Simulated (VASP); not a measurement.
Runs of VASP 6.6.1 on Pt. The structure is that of space group Fm-3m (No. 225), or close to it. The cells are those of the table. 

```csv
task,cell,k mesh,gap on the mesh (eV),pressure (GPa)
single point,"a = 2.769 Å, angles 120.0, 120.0, 90.0°, 1 atom",8 × 8 × 8,none,-0.4
single point,"a = 2.894 Å, angles 122.4, 122.4, 85.8°, 1 atom",8 × 8 × 8,none,-20.4
relaxation of cell and atoms,"relaxed from a = 2.894 Å, angles 122.4, 122.4, 85.8°, 1 atom",8 × 8 × 8,none,0.0
single point,"a = 2.767 Å, angles 60.1°, 1 atom",9 × 9 × 9,none,(a)
```

Alike in all rows: level PBEsol; potentials or basis VASP PAW PBE potentials, release 64 (Pt); no spin polarisation; cutoff (eV) 500; smearing gaussian 0.1 eV.

Question: Fill in the values left out.

Answer: (a) -0.3.

Caveats: the PAW data sets were made with another functional, which shifts forces and pressure a little; spin-orbit coupling is left out, which moves the levels of the heavy elements; the cell stands under tension (at least some runs).

A k mesh can miss the band edges, and the runs leave out spin-orbit coupling on Pt.

A gap of «none» marks levels without a gap at the run's occupations.

Wall times: PBEsol single point (3 runs), 3.9 to 6.2 s each; PBEsol cell relaxation, 32 s. They ran on one MPI rank of Intel Xeon 6975P-C (Granite Rapids). Launch command: `mpirun -np 1 vasp_std > vasp.out`. Each time covers all that its run computed. The hosts were shared, so the times are rough.
